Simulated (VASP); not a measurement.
# WC (Fm-3m) in VASP: notebook

The runs below take WC through vibrations by perturbation theory, with LDA.

Program: VASP 6.6.1. These are calculated values, not measurements. Logs are shortened: lines on timing, memory, paths and dates and some standing lists are left out, and cuts for length are marked.

## 1. The cell of the first run

The structure is cubic, space group Fm-3m (No. 225). Conventional cell: a = 4.385 Å, b = 4.385 Å, c = 4.385 Å, α = 90.00°, β = 90.00°, γ = 90.00°. W (site symmetry m-3m) has 6 C at 2.19 Å within 2.9 Å. C (site symmetry m-3m) has 6 W at 2.19 Å within 2.9 Å.

## 2. Vibrations by perturbation theory, LDA

INCAR reads:

```
SYSTEM = WC
PREC = Accurate
ENCUT = 600
EDIFF = 1E-8
ISMEAR = -1
SIGMA = 0.05
LREAL = .False.
LASPH = .True.
NELM = 120
ALGO = Normal
ISIF = 2
LWAVE = .False.
LCHARG = .False.
GGA = CA
NBANDS = 16
IBRION = 8
NSW = 1
GGA_COMPAT = .False.
```

KPOINTS reads:

```
regular mesh
0
Gamma
  9 9 9
  0 0 0
```

POSCAR reads:

```
WC
1.0
    0.0000000000      2.1926840000      2.1926840000
    2.1926840000      0.0000000000      2.1926840000
    2.1926840000      2.1926840000      0.0000000000
W C
1 1
Direct
    0.0000000000      0.0000000000      0.0000000000
    0.5000000000      0.5000000000      0.5000000000
```

Potentials or basis: VASP PAW LDA potentials, release 64 (W_sv, C).

The run is started by

```bash
> cat potpaw_LDA.64/W_sv/POTCAR potpaw_LDA.64/C/POTCAR > POTCAR
> mpirun -np 1 vasp_std > vasp.out
```

OUTCAR:

```text
SYSTEM = WC
   PREC = Accurate
   ENCUT = 600
   EDIFF = 1E-8
   ISMEAR = -1
   LREAL = .False.
   LASPH = .True.
   NELM = 120
   ISIF = 2
   GGA = CA
   IBRION = 8
   NSW = 1

 ion  position               nearest neighbor table
   1  0.000  0.000  0.000-   2 2.19   2 2.19   2 2.19   2 2.19   2 2.19   2 2.19
   2  0.500  0.500  0.500-   1 2.19   1 2.19   1 2.19   1 2.19   1 2.19   1 2.19

  LATTYP: Found a face centered cubic cell.
 ALAT       =     4.3853680000

  Lattice vectors:

 A1 = (   0.0000000000,   2.1926840000,   2.1926840000)
 A2 = (   2.1926840000,   0.0000000000,   2.1926840000)
 A3 = (   2.1926840000,   2.1926840000,   0.0000000000)

Analysis of symmetry for initial positions (statically):
=====================================================================
 Subroutine PRICEL returns:
 Original cell was already a primitive cell.

 Routine SETGRP: Setting up the symmetry group for a
 face centered cubic supercell.

 Subroutine GETGRP returns: Found 48 space group operations
 (whereof 48 operations were pure point group operations)
 out of a pool of 48 trial point group operations.

The static configuration has the point symmetry O_h .

Analysis of symmetry for dynamics (positions and initial velocities):
=====================================================================
 Subroutine PRICEL returns:
 Original cell was already a primitive cell.

 Routine SETGRP: Setting up the symmetry group for a
 face centered cubic supercell.

 Subroutine GETGRP returns: Found 48 space group operations
 (whereof 48 operations were pure point group operations)
 out of a pool of 48 trial point group operations.

The dynamic configuration has the point symmetry O_h .

 Subroutine INISYM returns: Found 48 space group operations
 (whereof 48 operations are pure point group operations),
 and found     1 'primitive' translations

[... 617 lines left out ...]
  external PRESSURE =    -136.0106952 kB  Pullay stress =       0.0000000 kB

 VOLUME and BASIS-vectors are now :
 -----------------------------------------------------------------------------
  energy-cutoff  :      600.00
  volume of cell :       21.08
      direct lattice vectors                 reciprocal lattice vectors
     0.000000000  2.192684000  2.192684000    -0.228031034  0.228031034  0.228031034
     2.192684000  0.000000000  2.192684000     0.228031034 -0.228031034  0.228031034
     2.192684000  2.192684000  0.000000000     0.228031034  0.228031034 -0.228031034

 POSITION                                       TOTAL-FORCE (eV/Angst)
 -----------------------------------------------------------------------------------
      0.00000      0.00000      0.00000         0.000000      0.000000     -0.000000
      2.19268      2.19268      2.19268        -0.000000     -0.000000      0.000000
 -----------------------------------------------------------------------------------
    total drift:                               -0.000000      0.000000      0.000000

  FREE ENERGIE OF THE ION-ELECTRON SYSTEM (eV)
  ---------------------------------------------------
  free  energy   TOTEN  =       -23.7618342942 eV

  energy  without entropy=      -23.7468205741  energy(sigma->0) =      -23.75432743

[... ionic steps 2 to 3 ...]

--------------------------------------- Ionic step        4  -------------------------------------------

------------------------ aborting loop because EDIFF is reached ----------------------------------------

[... ionic steps 5 to 6 ...]

--------------------------------------- Ionic step        7  -------------------------------------------

 Free energy of the ion-electron system (eV)
  ---------------------------------------------------
  ---------------------------------------------------
  free energy    TOTEN  =        -0.12053534 eV

  energy without entropy =       -0.12053534

------------------------ aborting loop because EDIFF is reached ----------------------------------------

 INTERNAL STRAIN TENSOR  FOR ION    2  DIRECTION 1   (eV/Angst):
 -----------------------------------------------------------------------------
    -0.00098  0.00000  0.00000
    -0.00000  0.00491 -0.00000
     0.00000 -0.00000  0.00491

 INTERNAL STRAIN TENSOR FOR ION    2 for displacements in x,y,z  (eV/Angst):
          X           Y           Z          XY          YZ          ZX
  --------------------------------------------------------------------------------
  x     0.00000     0.00000     0.00000     0.00000     0.00000     0.00000
  y     0.00000     0.00000     0.00000     0.00000     0.00000     0.00000
  z     0.00000     0.00000     0.00000     0.00000     0.00000     0.00000

 SECOND DERIVATIVES (NOT SYMMETRIZED)
 ------------------------------------
               1X          1Y          1Z          2X          2Y          2Z
  1X    -5.910459    0.000000    0.000000    5.910459    0.000000    0.000000
  1Y     0.000000   -5.910459    0.000000    0.000000    5.910459    0.000000
  1Z     0.000000    0.000000   -5.910459    0.000000    0.000000    5.910459
  2X     5.905218    0.000000    0.000000   -5.905218    0.000000    0.000000
  2Y     0.000000    5.905218    0.000000    0.000000   -5.905218    0.000000
  2Z     0.000000    0.000000    5.905218    0.000000    0.000000   -5.905218

 Eigenvectors and eigenvalues of the dynamical matrix
 ----------------------------------------------------

   1 f  =   11.314441 THz    71.090728 2PiTHz  377.409119 cm-1    46.792746 meV
             X         Y         Z           dx          dy          dz
      0.000000  0.000000  0.000000    -0.247740   -0.000000    0.000000
      2.192684  2.192684  2.192684     0.968827   -0.000000    0.000000
[... 21 lines left out ...]
   6 f/i=    0.001205 THz     0.007569 2PiTHz    0.040181 cm-1     0.004982 meV
             X         Y         Z           dx          dy          dz
      0.000000  0.000000  0.000000     0.944749    0.214244   -0.013149
      2.192684  2.192684  2.192684     0.241583    0.054785   -0.003362

--------------------------------------------------------------------------------------------------------

 ELASTIC MODULI CONTR FROM IONIC RELAXATION (kBar)
 Direction    XX          YY          ZZ          XY          YZ          ZX
 --------------------------------------------------------------------------------
 XX           0.0000      0.0000      0.0000      0.0000      0.0000      0.0000
 YY           0.0000      0.0000      0.0000      0.0000      0.0000      0.0000
 ZZ           0.0000      0.0000      0.0000      0.0000      0.0000      0.0000
 XY           0.0000      0.0000      0.0000      0.0000      0.0000      0.0000
 YZ           0.0000      0.0000      0.0000      0.0000      0.0000      0.0000
 ZX           0.0000      0.0000      0.0000      0.0000      0.0000      0.0000
 --------------------------------------------------------------------------------
```

OSZICAR:

```text
N       E                     dE             d eps       ncg     rms          rms(c)
DAV:   1     0.114095050564E+03    0.11410E+03   -0.10336E+04  1120   0.138E+03
DAV:   2    -0.238185831691E+02   -0.13791E+03   -0.13284E+03  1360   0.352E+02
DAV:   3    -0.272720277859E+02   -0.34534E+01   -0.34344E+01  1200   0.517E+01
[... 42 lines left out ...]
RMM:   8    -0.120535828013E+00   -0.10180E-05   -0.48450E-08  4373   0.388E-04    0.564E-05
RMM:   9    -0.120535573578E+00    0.25443E-06    0.30527E-08  4443   0.108E-04    0.215E-05
RMM:  10    -0.120535328795E+00    0.24478E-06    0.22215E-08  4366   0.497E-05    0.421E-06
RMM:  11    -0.120535339885E+00   -0.11089E-07   -0.10918E-08  4489   0.144E-05    0.772E-07
RMM:  12    -0.120535343084E+00   -0.31999E-08   -0.12992E-09  3689   0.450E-06    0.147E-07
 Linear response finished
```

stdout:

```text
POSCAR found type information on POSCAR W C
 POSCAR found :  2 types and       2 ions
 scaLAPACK will be used
 LDA part: xc-table for (Slater(with rela. corr.)+CA(PZ))
 , standard interpolation
 POSCAR, INCAR and KPOINTS ok, starting setup
 FFT: planning ... GRIDC
 FFT: planning ... GRID_SOFT
 FFT: planning ... GRID
 WAVECAR not read
 entering main loop
 Linear response reoptimize wavefunctions to high precision
 Linear response DOF=           2
 Linear response progress:
 first order change of Fermi-energy   0.31200E-03
 force on displaced ion       1 direction 1 :  -5.910   0.000   0.000
 Linear response progress:
 first order change of Fermi-energy   0.22808E-03
 force on displaced ion       2 direction 1 :  -5.905   0.000   0.000
 Linear response finished
```

It took 2.4 min on 1 thread of Intel Xeon 8481C, shared host; peak memory 0.22 GiB.

What came out:

```
Highest phonon frequency at Γ : 377 cm⁻¹
```

Phonon frequencies in cm⁻¹ (negative: imaginary):
```tsv
q point	frequencies
(0.000, 0.000, 0.000)	0 0 0 377 377 377
```

Caveat: the cell stands under pressure or tension, which shifts response properties; spin-orbit coupling is left out, which moves the levels of the heavy elements.

## 3. Vibrations by perturbation theory, LDA

This run uses another cell than the first one, of 10.44 Å³/atom.

INCAR reads:

```
SYSTEM = WC
  ALGO = Normal
  EDIFF = 1E-8
  ENCUT = 600
  GGA = CA
  GGA_COMPAT = .FALSE.
  IBRION = 8
  ISIF = 2
  ISMEAR = -1
  LASPH = .TRUE.
  LCHARG = .FALSE.
  LREAL = .FALSE.
  LWAVE = .FALSE.
  NBANDS = 16
  NELM = 120
  NSW = 1
  PREC = Accurate
  SIGMA = 0.05
```

KPOINTS reads:

```
k-points
0
G
  9 9 9
  0 0 0
```

POSCAR reads:

```
WC
1.0
    0.0000000000      2.1853505539      2.1853505539
    2.1853505539      0.0000000000      2.1853505539
    2.1853505539      2.1853505539      0.0000000000
W C
1 1
Direct
    0.0000000000      0.0000000000      0.0000000000
    0.5000000000      0.5000000000      0.5000000000
```

Potentials or basis: VASP PAW LDA potentials, release 64 (W_sv, C).

The run is started by

```bash
> cat potpaw_LDA.64/W_sv/POTCAR potpaw_LDA.64/C/POTCAR > POTCAR
> mpirun -np 1 vasp_std > vasp.out
```

OUTCAR:

```text
SYSTEM = WC
   EDIFF = 1E-8
   ENCUT = 600
   GGA = CA
   IBRION = 8
   ISIF = 2
   ISMEAR = -1
   LASPH = .TRUE.
   LREAL = .FALSE.
   NELM = 120
   NSW = 1
   PREC = Accurate

 ion  position               nearest neighbor table
   1  0.000  0.000  0.000-   2 2.19   2 2.19   2 2.19   2 2.19   2 2.19   2 2.19
   2  0.500  0.500  0.500-   1 2.19   1 2.19   1 2.19   1 2.19   1 2.19   1 2.19

  LATTYP: Found a face centered cubic cell.
 ALAT       =     4.3707011078

  Lattice vectors:

 A1 = (   0.0000000000,   2.1853505539,   2.1853505539)
 A2 = (   2.1853505539,   0.0000000000,   2.1853505539)
 A3 = (   2.1853505539,   2.1853505539,   0.0000000000)

Analysis of symmetry for initial positions (statically):
=====================================================================
[... 686 lines left out ...]
  energy without entropy =       -0.12081348

------------------------ aborting loop because EDIFF is reached ----------------------------------------

 INTERNAL STRAIN TENSOR  FOR ION    2  DIRECTION 1   (eV/Angst):
 -----------------------------------------------------------------------------
    -0.00116 -0.00000  0.00000
    -0.00000  0.00496 -0.00000
     0.00000 -0.00000  0.00496

 INTERNAL STRAIN TENSOR FOR ION    2 for displacements in x,y,z  (eV/Angst):
          X           Y           Z          XY          YZ          ZX
  --------------------------------------------------------------------------------
  x     0.00000     0.00000     0.00000     0.00000     0.00000     0.00000
  y     0.00000     0.00000     0.00000     0.00000     0.00000     0.00000
  z     0.00000     0.00000     0.00000     0.00000     0.00000     0.00000

 SECOND DERIVATIVES (NOT SYMMETRIZED)
 ------------------------------------
               1X          1Y          1Z          2X          2Y          2Z
  1X    -6.396733    0.000000    0.000000    6.396733    0.000000    0.000000
  1Y     0.000000   -6.396733    0.000000    0.000000    6.396733    0.000000
  1Z     0.000000    0.000000   -6.396733    0.000000    0.000000    6.396733
  2X     6.392443    0.000000    0.000000   -6.392443    0.000000    0.000000
  2Y     0.000000    6.392443    0.000000    0.000000   -6.392443    0.000000
  2Z     0.000000    0.000000    6.392443    0.000000    0.000000   -6.392443

 Eigenvectors and eigenvalues of the dynamical matrix
 ----------------------------------------------------

   1 f  =   11.771876 THz    73.964880 2PiTHz  392.667524 cm-1    48.684546 meV
             X         Y         Z           dx          dy          dz
      0.000000  0.000000  0.000000     0.244018    0.042635   -0.000000
      2.185351  2.185351  2.185351    -0.954375   -0.166750   -0.000000
[... 21 lines left out ...]
   6 f/i=    0.000948 THz     0.005954 2PiTHz    0.031607 cm-1     0.003919 meV
             X         Y         Z           dx          dy          dz
      0.000000  0.000000  0.000000     0.012085    0.102273   -0.963344
      2.185351  2.185351  2.185351     0.003090    0.026150   -0.246312

--------------------------------------------------------------------------------------------------------

 ELASTIC MODULI CONTR FROM IONIC RELAXATION (kBar)
 Direction    XX          YY          ZZ          XY          YZ          ZX
 --------------------------------------------------------------------------------
 XX           0.0000      0.0000      0.0000      0.0000      0.0000      0.0000
 YY           0.0000      0.0000      0.0000      0.0000      0.0000      0.0000
 ZZ           0.0000      0.0000      0.0000      0.0000      0.0000      0.0000
 XY           0.0000      0.0000      0.0000      0.0000      0.0000      0.0000
 YZ           0.0000      0.0000      0.0000      0.0000      0.0000      0.0000
 ZX           0.0000      0.0000      0.0000      0.0000      0.0000      0.0000
 --------------------------------------------------------------------------------
```

OSZICAR:

```text
N       E                     dE             d eps       ncg     rms          rms(c)
DAV:   1     0.114980868531E+03    0.11498E+03   -0.10442E+04  1120   0.139E+03
DAV:   2    -0.237681438662E+02   -0.13875E+03   -0.13447E+03  1392   0.357E+02
[... 40 lines left out ...]
RMM:   7    -0.120812924416E+00    0.20073E-05   -0.29790E-08  4163   0.136E-03    0.150E-04
RMM:   8    -0.120813990982E+00   -0.10666E-05   -0.40205E-08  4385   0.393E-04    0.565E-05
RMM:   9    -0.120813711731E+00    0.27925E-06    0.70299E-08  4403   0.107E-04    0.213E-05
RMM:  10    -0.120813464570E+00    0.24716E-06    0.10875E-08  4351   0.490E-05    0.415E-06
RMM:  11    -0.120813476151E+00   -0.11581E-07   -0.41594E-08  4528   0.134E-05    0.786E-07
RMM:  12    -0.120813479761E+00   -0.36096E-08    0.11981E-09  3993   0.353E-06    0.148E-07
 Linear response finished
```

stdout:

```text
POSCAR found type information on POSCAR W C
 POSCAR found :  2 types and       2 ions
 scaLAPACK will be used
 LDA part: xc-table for (Slater(with rela. corr.)+CA(PZ))
 , standard interpolation
 POSCAR, INCAR and KPOINTS ok, starting setup
 FFT: planning ... GRIDC
 FFT: planning ... GRID_SOFT
 FFT: planning ... GRID
 WAVECAR not read
 entering main loop
 Linear response reoptimize wavefunctions to high precision
 Linear response DOF=           2
 Linear response progress:
 first order change of Fermi-energy   0.30193E-03
 force on displaced ion       1 direction 1 :  -6.397   0.000   0.000
 Linear response progress:
 first order change of Fermi-energy   0.22370E-03
 force on displaced ion       2 direction 1 :  -6.392   0.000   0.000
 Linear response finished
```

Run time: 3.1 min. Hardware: 1 thread of Intel Xeon (Emerald Rapids), shared host; peak memory 0.21 GiB.

Results:

- Highest phonon frequency at Γ: 393 cm⁻¹

Phonon frequencies in cm⁻¹ (negative: imaginary):
| q point | frequencies |
| --- | --- |
| (0.000, 0.000, 0.000) | 0 0 0 393 393 393 |

Caveat: the cell stands under pressure or tension, which shifts response properties; spin-orbit coupling is left out, which moves the levels of the heavy elements.
